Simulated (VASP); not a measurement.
# ZnCd2S3 (P6_3mc) in VASP: further runs

The runs below take ZnCd2S3 through single point, relaxation of cell and atoms, with PBE.

All numbers are computed with VASP 6.6.1; they aren't measurements. Logs are shortened: lines on timing, memory, paths and dates and some standing lists are left out, and cuts for length are marked.

## (1) The cell of the first run

Symmetry: P6_3mc, No. 186, hexagonal system. Conventional cell: a = 3.975 Å, b = 3.975 Å, c = 19.508 Å, α = 90.00°, β = 90.00°, γ = 120.00°. Zn (site symmetry 3m) has 4 S at 2.41 to 2.50 Å within 3.2 Å. Cd (site symmetry 3m) has 4 S at 2.41 to 2.50 Å within 3.2 Å. Cd (site symmetry 3m) has 4 S at 2.41 to 2.50 Å within 3.2 Å. Within 3.2 Å of S (site symmetry 3m) lie 3 Cd at 2.41 Å and 1 Zn at 2.50 Å. Within 3.2 Å of S (site symmetry 3m) lie 3 Zn at 2.41 Å and 1 Cd at 2.50 Å. Within 3.2 Å of S (site symmetry 3m) lie 4 Cd at 2.41 to 2.50 Å.

## (2) Single point, PBE

The input, INCAR:

```
SYSTEM = ZnCd2S3
PREC     = Accurate       ! precision mode
ENCUT    = 520            ! plane-wave cutoff, eV
EDIFF    = 1E-6           ! SCF threshold, eV
ISMEAR   = 0              ! smearing method
SIGMA    = 0.1            ! smearing width, eV
LREAL    = .FALSE.        ! projectors in reciprocal space
LASPH    = .TRUE.         ! aspherical terms in the spheres
NELM     = 80             ! most SCF steps
ALGO     = Normal         ! electronic algorithm
ISIF     = 2              ! what is computed and relaxed
LWAVE    = .FALSE.        ! write WAVECAR
LCHARG   = .FALSE.        ! write CHGCAR
GGA      = PE             ! functional
NBANDS   = 66             ! bands
```

The input, KPOINTS:

```
regular mesh
0
G
  6 6 1
  0 0 0
```

The input, POSCAR:

```
ZnCd2S3
1.0
    3.9751786900      0.0000000000      0.0000000000
   -1.9875893500      3.4426057300      0.0000000000
    0.0000000000      0.0000000000     19.5076862300
Zn Cd S
2 4 6
Direct
    0.3333333300      0.6666666700      0.0000000000
    0.6666666700      0.3333333300      0.5000000000
    0.3333333300      0.6666666700      0.3333333300
    0.3333333300      0.6666666700      0.6666666700
    0.6666666700      0.3333333300      0.1666666700
    0.6666666700      0.3333333300      0.8333333300
    0.3333333300      0.6666666700      0.1283333300
    0.3333333300      0.6666666700      0.4616666600
    0.3333333300      0.6666666700      0.7950000000
    0.6666666700      0.3333333300      0.2950000000
    0.6666666700      0.3333333300      0.6283333300
    0.6666666700      0.3333333300      0.9616666600
```

Potentials or basis: VASP PAW PBE potentials, release 64 (Zn, Cd, S).

The run is started by

```bash
$ cat potpaw_PBE.64/Zn/POTCAR potpaw_PBE.64/Cd/POTCAR potpaw_PBE.64/S/POTCAR > POTCAR
$ mpirun -np 1 vasp_std > vasp.out
```

OUTCAR:

```text
SYSTEM = ZnCd2S3
   PREC = Accurate
   ENCUT = 520
   EDIFF = 1E-6
   ISMEAR = 0
   LREAL = .FALSE.
   LASPH = .TRUE.
   NELM = 80
   ISIF = 2
   GGA = PE

 ion  position               nearest neighbor table
   1  0.333  0.667  0.000-  12 2.41  12 2.41  12 2.41   7 2.50
   2  0.667  0.333  0.500-   8 2.41   8 2.41   8 2.41  11 2.50
   3  0.333  0.667  0.333-  10 2.41  10 2.41  10 2.41   8 2.50
   4  0.333  0.667  0.667-  11 2.41  11 2.41  11 2.41   9 2.50
   5  0.667  0.333  0.167-   7 2.41   7 2.41   7 2.41  10 2.50
   6  0.667  0.333  0.833-   9 2.41   9 2.41   9 2.41  12 2.50
   7  0.333  0.667  0.128-   5 2.41   5 2.41   5 2.41   1 2.50
   8  0.333  0.667  0.462-   2 2.41   2 2.41   2 2.41   3 2.50
   9  0.333  0.667  0.795-   6 2.41   6 2.41   6 2.41   4 2.50
  10  0.667  0.333  0.295-   3 2.41   3 2.41   3 2.41   5 2.50
  11  0.667  0.333  0.628-   4 2.41   4 2.41   4 2.41   2 2.50
  12  0.667  0.333  0.962-   1 2.41   1 2.41   1 2.41   6 2.50

  LATTYP: Found a hexagonal cell.
 ALAT       =     3.9751786900
 C/A-ratio  =     4.9073734167

  Lattice vectors:

 A1 = (   3.9751786900,   0.0000000000,   0.0000000000)
 A2 = (  -1.9875893500,   3.4426057300,   0.0000000000)
 A3 = (   0.0000000000,   0.0000000000,  19.5076862300)

Analysis of symmetry for initial positions (statically):
=====================================================================
 Subroutine PRICEL returns:
 Original cell was already a primitive cell.

 Routine SETGRP: Setting up the symmetry group for a
 hexagonal supercell.

 Subroutine GETGRP returns: Found 12 space group operations
 (whereof  6 operations were pure point group operations)
 out of a pool of 24 trial point group operations.

The static configuration has the point symmetry C_3v.
 The point group associated with its full space group is C_6v.

Analysis of symmetry for dynamics (positions and initial velocities):
=====================================================================
 Subroutine PRICEL returns:
 Original cell was already a primitive cell.

 Routine SETGRP: Setting up the symmetry group for a
 hexagonal supercell.

 Subroutine GETGRP returns: Found 12 space group operations
 (whereof  6 operations were pure point group operations)
 out of a pool of 24 trial point group operations.

The dynamic configuration has the point symmetry C_3v.
 The point group associated with its full space group is C_6v.

 Subroutine INISYM returns: Found 12 space group operations
 (whereof  6 operations are pure point group operations),
 and found     1 'primitive' translations

----------------------------------------------------------------------------------------

                                     Primitive cell

  volume of cell :     266.9622

  direct lattice vectors                    reciprocal lattice vectors
     3.975178690  0.000000000  0.000000000     0.251561019  0.145238822  0.000000000
    -1.987589350  3.442605730  0.000000000     0.000000000  0.290477644  0.000000000
     0.000000000  0.000000000 19.507686230     0.000000000  0.000000000  0.051261846

  length of vectors
     3.975178690  3.975178692 19.507686230     0.290477644  0.290477644  0.051261846

  position of ions in fractional coordinates (direct lattice)
     0.333333330  0.666666670  0.000000000
     0.666666670  0.333333330  0.500000000
     0.333333330  0.666666670  0.333333330
     0.333333330  0.666666670  0.666666670
     0.666666670  0.333333330  0.166666670
     0.666666670  0.333333330  0.833333330
     0.333333330  0.666666670  0.128333330
     0.333333330  0.666666670  0.461666660
     0.333333330  0.666666670  0.795000000
     0.666666670  0.333333330  0.295000000
     0.666666670  0.333333330  0.628333330
     0.666666670  0.333333330  0.961666660

  ion indices of the primitive-cell ions
   primitive index   ion index
                 1           1
                 2           2
                 3           3
                 4           4
                 5           5
                 6           6
                 7           7
                 8           8
                 9           9
                10          10
                11          11
                12          12

----------------------------------------------------------------------------------------

 KPOINTS: regular mesh

Automatic generation of k-mesh.
 Grid dimensions read from file:
 generate k-points for:    6    6    1

 Generating k-lattice:

  Cartesian coordinates                     Fractional coordinates (reciprocal lattice)
     0.041926836  0.024206470  0.000000000     0.166666667 -0.000000000  0.000000000
     0.000000000  0.048412941  0.000000000     0.000000000  0.166666667  0.000000000
     0.000000000  0.000000000  0.051261846     0.000000000  0.000000000  1.000000000

  Length of vectors
     0.048412941  0.048412941  0.051261846

  Shift w.r.t. Gamma in fractional coordinates (k-lattice)
     0.000000000  0.000000000  0.000000000

[... 75 lines left out ...]
  ext. energy  EPLUGINS =         0.00000000
  ---------------------------------------------------
  free energy    TOTEN  =       -37.00890106 eV

  energy without entropy =      -37.00890106  energy(sigma->0) =      -37.00890106

 E-fermi :   2.4135     XC(G=0):  -9.4651

 val. band max:        1.9688849538   @ k =   0.0000   0.0000   0.0000
 cond. band min:       3.4286894432   @ k =   0.0000   0.0000   0.0000
 fundamental gap:      1.4598044894
 Fermi energy:         2.4135132931

 k-point     1 :       0.0000    0.0000    0.0000
  band No.  band energies     occupation
      1     -10.9916      2.00000
      2     -10.9045      2.00000
      3     -10.7850      2.00000
      4     -10.6214      2.00000
      5     -10.4447      2.00000
      6     -10.3706      2.00000
[... 58 lines left out ...]
     65       8.2147      0.00000
     66       8.2148      0.00000

 k-point     2 :       0.1667    0.0000    0.0000
  band No.  band energies     occupation
      1     -10.8677      2.00000
      2     -10.7972      2.00000
      3     -10.6680      2.00000
      4     -10.5415      2.00000
      5     -10.3512      2.00000
      6     -10.2978      2.00000
[... 58 lines left out ...]
     65       7.9009      0.00000
     66       8.6509      0.00000

 k-point     3 :       0.3333   -0.0000    0.0000
  band No.  band energies     occupation
      1     -10.6079      2.00000
      2     -10.5779      2.00000
      3     -10.4270      2.00000
      4     -10.3829      2.00000
      5     -10.1568      2.00000
      6     -10.1451      2.00000
[... 58 lines left out ...]
     65       7.7959      0.00000
     66       8.3356      0.00000

 k-point     4 :       0.5000    0.0000    0.0000
  band No.  band energies     occupation
      1     -10.4742      2.00000
      2     -10.4655      2.00000
      3     -10.3111      2.00000
      4     -10.3031      2.00000
      5     -10.0570      2.00000
      6     -10.0549      2.00000
[... 58 lines left out ...]
     65       7.5981      0.00000
     66       8.7362      0.00000

 k-point     5 :       0.1667    0.1667    0.0000
  band No.  band energies     occupation
      1     -10.6747      2.00000
      2     -10.6336      2.00000
      3     -10.4880      2.00000
      4     -10.4228      2.00000
      5     -10.2068      2.00000
      6     -10.1852      2.00000
[... 58 lines left out ...]
     65       7.7557      0.00000
     66       7.8378      0.00000

 k-point     6 :       0.3333    0.1667    0.0000
  band No.  band energies     occupation
      1     -10.4760      2.00000
      2     -10.4669      2.00000
      3     -10.3136      2.00000
      4     -10.3052      2.00000
      5     -10.0584      2.00000
      6     -10.0563      2.00000
[... 58 lines left out ...]
     65       8.0580      0.00000
     66       8.4942      0.00000

 k-point     7 :       0.3333    0.3333    0.0000
  band No.  band energies     occupation
      1     -10.4115      2.00000
      2     -10.4115      2.00000
      3     -10.2657      2.00000
      4     -10.2657      2.00000
      5     -10.0076      2.00000
      6     -10.0076      2.00000
[... 58 lines left out ...]
     65       8.6477      0.00000
     66       8.8326      0.00000

------------------------ aborting loop because EDIFF is reached ----------------------------------------

  FORCE on cell =-STRESS in cart. coord.  units (eV):
  Direction    XX          YY          ZZ          XY          YZ          ZX
  --------------------------------------------------------------------------------------
  -------------------------------------------------------------------------------------
  Total       13.1135528     13.1135528      7.5456259     -0.0000000      0.0000000      0.0000000
  in kB       78.7011803     78.7011803     45.2851853     -0.0000001      0.0000000      0.0000000
  external PRESSURE =      67.5625153 kB  Pullay stress =       0.0000000 kB

 VOLUME and BASIS-vectors are now :
 -----------------------------------------------------------------------------
  energy-cutoff  :      520.00
  volume of cell :      266.96
      direct lattice vectors                 reciprocal lattice vectors
     3.975178690  0.000000000  0.000000000     0.251561019  0.145238822  0.000000000
    -1.987589350  3.442605730  0.000000000     0.000000000  0.290477644  0.000000000
     0.000000000  0.000000000 19.507686230     0.000000000  0.000000000  0.051261846

 POSITION                                       TOTAL-FORCE (eV/Angst)
 -----------------------------------------------------------------------------------
     -0.00000      2.29507      0.00000        -0.000000      0.000000      0.299980
      1.98759      1.14754      9.75384         0.000000     -0.000000      0.299980
     -0.00000      2.29507      6.50256        -0.000000     -0.000000      0.443470
     -0.00000      2.29507     13.00512         0.000000      0.000000      0.328998
      1.98759      1.14754      3.25128        -0.000000     -0.000000      0.328998
      1.98759      1.14754     16.25641         0.000000      0.000000      0.443470
     -0.00000      2.29507      2.50349        -0.000000     -0.000000     -1.570226
     -0.00000      2.29507      9.00605        -0.000000      0.000000      0.932586
     -0.00000      2.29507     15.50861        -0.000000     -0.000000     -0.434808
      1.98759      1.14754      5.75477         0.000000      0.000000     -0.434808
      1.98759      1.14754     12.25733        -0.000000      0.000000     -1.570226
      1.98759      1.14754     18.75989         0.000000     -0.000000      0.932586
 -----------------------------------------------------------------------------------
    total drift:                               -0.000039      0.000020     -0.001212

  FREE ENERGIE OF THE ION-ELECTRON SYSTEM (eV)
  ---------------------------------------------------
  free  energy   TOTEN  =       -37.0089010638 eV

  energy  without entropy=      -37.0089010638  energy(sigma->0) =      -37.00890106
```

Wall time 4.3 min (1 thread of Oxide Virtual Turin-like, shared host); peak memory 0.37 GiB.

What came out:

* Free energy: -37.0089 eV
* Pressure: 6.8 GPa
* Largest force: 1.570 eV/Å
* Band gap on the k mesh: 1.46 eV

Forces in eV/Å, atoms in the order of the input:
```
Zn   0.000  0.000  0.300
Zn   0.000  0.000  0.300
Cd   0.000  0.000  0.443
Cd   0.000  0.000  0.329
Cd   0.000  0.000  0.329
Cd   0.000  0.000  0.443
S    0.000  0.000 -1.570
S    0.000  0.000  0.933
S    0.000  0.000 -0.435
S    0.000  0.000 -0.435
S    0.000  0.000 -1.570
S    0.000  0.000  0.933
```

Caveat: the cell stands under pressure; forces of over 1 eV/Å act on the atoms, so gaps and moduli don't describe the material at rest.

## (3) Single point, PBE

This run uses another cell than the first one, of 24.02 Å³/atom.

The input, INCAR:

```
SYSTEM = ZnCd2S3
PREC     = Accurate       ! precision mode
ENCUT    = 520            ! plane-wave cutoff, eV
EDIFF    = 1E-6           ! SCF threshold, eV
ISMEAR   = 0              ! smearing method
SIGMA    = 0.1            ! smearing width, eV
LREAL    = .False.        ! projectors in reciprocal space
LASPH    = .True.         ! aspherical terms in the spheres
NELM     = 80             ! most SCF steps
ALGO     = Normal         ! electronic algorithm
ISIF     = 2              ! what is computed and relaxed
LWAVE    = .False.        ! write WAVECAR
LCHARG   = .False.        ! write CHGCAR
GGA      = PE             ! functional
NBANDS   = 66             ! bands
```

The input, KPOINTS:

```
regular mesh
0
Gamma
  6 6 1
  0 0 0
```

The input, POSCAR:

```
ZnCd2S3
1.0
    4.0655441102      0.0000000030      0.0000000000
   -2.0327720576      3.5208644781      0.0000000000
    0.0000000000      0.0000000000     20.1354845562
Zn Cd S
2 4 6
Direct
    0.3333333333      0.6666666667      0.0014835603
    0.6666666667      0.3333333333      0.5014835603
    0.3333333333      0.6666666667      0.3400432159
    0.3333333333      0.6666666667      0.6655586050
    0.6666666667      0.3333333333      0.1655586050
    0.6666666667      0.3333333333      0.8400432159
    0.3333333333      0.6666666667      0.1183919723
    0.3333333333      0.6666666667      0.4672739367
    0.3333333333      0.6666666667      0.7922486999
    0.6666666667      0.3333333333      0.2922486999
    0.6666666667      0.3333333333      0.6183919723
    0.6666666667      0.3333333333      0.9672739367
```

Potentials or basis: VASP PAW PBE potentials, release 64 (Zn, Cd, S).

The run is started by

```bash
$ cat potpaw_PBE.64/Zn/POTCAR potpaw_PBE.64/Cd/POTCAR potpaw_PBE.64/S/POTCAR > POTCAR
$ mpirun -np 1 vasp_std > vasp.out
```

Wall time 4 min (1 thread of Oxide Virtual Turin-like, shared host); peak memory 0.36 GiB.

It converged, with:

```yaml
Free_energy: -37.9379 eV
Pressure: 0.3 GPa
Largest_force: 0.011 eV/Å
Band_gap_on_the_k_mesh: 1.22 eV
```

Forces on the atoms (eV/Å):
```
Zn   0.000  0.000  0.006
Zn   0.000  0.000  0.006
Cd   0.000  0.000  0.002
Cd   0.000  0.000 -0.004
Cd   0.000  0.000 -0.004
Cd   0.000  0.000  0.002
S    0.000  0.000 -0.011
S    0.000  0.000  0.003
S    0.000  0.000  0.004
S    0.000  0.000  0.004
S    0.000  0.000 -0.011
S    0.000  0.000  0.003
```

Levels at points of the mesh, in eV from the valence-band top:
```csv
k point,band 50,band 51,band 52,band 53,band 54,band 55,band 56,band 57,band 58,band 59
"(0.00, 0.00, 0.00)",-0.19,-0.12,-0.12,0.00,0.00,1.22,2.28,2.53,2.67,2.99
"(0.50, 0.00, 0.00)",-1.26,-1.14,-1.12,-0.93,-0.71,3.02,3.24,3.44,3.72,3.78
```

## (4) Relaxation of cell and atoms, PBE

The input, INCAR:

```
SYSTEM = ZnCd2S3
PREC = Accurate ; ENCUT = 600
EDIFF = 1E-7 ; ISMEAR = 0
SIGMA = 0.1 ; LREAL = .FALSE.
LASPH = .TRUE. ; NELM = 60
ALGO = Normal ; ISIF = 3
LWAVE = .FALSE. ; LCHARG = .FALSE.
GGA = PE ; IBRION = 2
NSW = 90 ; EDIFFG = -0.04
```

The input, KPOINTS:

```
Automatic mesh
0
G
  6 6 1
  0 0 0
```

The input, POSCAR:

```
ZnCd2S3
1.0
    3.9751786900      0.0000000000      0.0000000000
   -1.9875893500      3.4426057300      0.0000000000
    0.0000000000      0.0000000000     19.5076862300
Zn Cd S
2 4 6
Direct
    0.3333333300      0.6666666700      0.0000000000
    0.6666666700      0.3333333300      0.5000000000
    0.3333333300      0.6666666700      0.3333333300
    0.3333333300      0.6666666700      0.6666666700
    0.6666666700      0.3333333300      0.1666666700
    0.6666666700      0.3333333300      0.8333333300
    0.3333333300      0.6666666700      0.1283333300
    0.3333333300      0.6666666700      0.4616666600
    0.3333333300      0.6666666700      0.7950000000
    0.6666666700      0.3333333300      0.2950000000
    0.6666666700      0.3333333300      0.6283333300
    0.6666666700      0.3333333300      0.9616666600
```

The run is started by

```bash
$ cat potpaw_PBE.64/Zn/POTCAR potpaw_PBE.64/Cd/POTCAR potpaw_PBE.64/S/POTCAR > POTCAR
$ mpirun -np 1 vasp_std > vasp.out
```

Run time: 20 min. Hardware: 1 thread of Oxide Virtual Turin-like, shared host; peak memory 0.49 GiB.

The run converged. Its results:

| Item | Value |
| --- | --- |
| Free energy | -37.9308 eV |
| Relaxed volume | 24.10 Å³/atom |
| Relaxed cell | a = 4.078 Å, b = 4.078 Å, c = 20.078 Å, α = 90.00°, β = 90.00°, γ = 120.00° |
| Space group after relaxing (to 0.1 Å) | P6_3mc (No. 186) |
| Energy gained by relaxing | 76.8 meV/atom |
| Ionic steps | 8 |
| Pressure after relaxing | 0.1 GPa |
| Largest force after relaxing | 0.039 eV/Å |
| Band gap on the k mesh | 1.22 eV |

Forces on the atoms (eV/Å):
```
Zn   0.000  0.000  0.009
Zn   0.000  0.000  0.009
Cd   0.000  0.000 -0.020
Cd   0.000  0.000  0.039
Cd   0.000  0.000  0.039
Cd   0.000  0.000 -0.020
S    0.000  0.000 -0.002
S    0.000  0.000 -0.022
S    0.000  0.000 -0.004
S    0.000  0.000 -0.004
S    0.000  0.000 -0.002
S    0.000  0.000 -0.022
```

Stress tensor (GPa, compression positive):
```
0.01 0.00 0.00
0.00 0.01 0.00
0.00 0.00 0.23
```

Step by step:
```
step  energy change (eV)  largest force (eV/Å)  pressure (GPa)  volume (Å³)
   1              0.0000                1.5700            6.73       266.96
   2             -0.6525                0.5727           -2.27       304.65
   3             -0.7076                0.7678           -0.67       295.38
   4             -0.7982                0.5111           -0.42       293.36
   5             -0.8696                0.4138            0.21       289.49
   6             -0.9070                0.2718            0.00       290.09
   7             -0.9159                0.1553           -0.15       290.54
   8             -0.9221                0.0391            0.08       289.20
```

Final structure:
```
Zn Cd S
1.0
     4.07828    0.00000    0.00000
    -2.03914    3.53189    0.00000
     0.00000    0.00000   20.07797
Zn Cd S
2 4 6
Direct
  0.33333 0.66667 0.00134
  0.66667 0.33333 0.50134
  0.33333 0.66667 0.34004
  0.33333 0.66667 0.66498
  0.66667 0.33333 0.16498
  0.66667 0.33333 0.84004
  0.33333 0.66667 0.11851
  0.33333 0.66667 0.46771
  0.33333 0.66667 0.79243
  0.66667 0.33333 0.29243
  0.66667 0.33333 0.61851
  0.66667 0.33333 0.96771
```

Levels at points of the mesh, in eV from the valence-band top:
```
           k point  band 51  band 52  band 53  band 54  band 55  band 56  band 57  band 58
(0.00, 0.00, 0.00)    -0.12    -0.12     0.00     0.00     1.22     2.26     2.53     2.64
(0.50, 0.00, 0.00)    -1.11    -1.11    -0.93    -0.71     3.03     3.27     3.43     3.73
```

## (5) The runs side by side

| task | cell | cutoff (eV) | gap on the mesh (eV) | pressure (GPa) | largest force (eV/Å) |
| --- | --- | --- | --- | --- | --- |
| single point | a = 3.975, b = 3.975, c = 19.508 Å, angles 90.0, 90.0, 120.0°, 12 atoms, atomic positions A | 520 | 1.46 | 6.8 | 1.57 |
| single point | a = 4.066, b = 4.066, c = 20.135 Å, angles 90.0, 90.0, 120.0°, 12 atoms, atomic positions B | 520 | 1.22 | 0.3 | 0.01 |
| relaxation of cell and atoms | relaxed from a = 3.975, b = 3.975, c = 19.508 Å, angles 90.0, 90.0, 120.0°, 12 atoms, atomic positions A | 600 | 1.22 | 0.1 | 0.04 |

Alike in all rows: level PBE; potentials or basis VASP PAW PBE potentials, release 64 (Zn, Cd, S); no spin polarisation; k mesh 6 × 6 × 1; smearing gaussian 0.1 eV.

Caveats: the cell stands under pressure (at least some runs); forces of over 1 eV/Å act on the atoms, so gaps and moduli don't describe the material at rest (at least some runs).

Absolute energies hang on the potentials; compare differences alone.
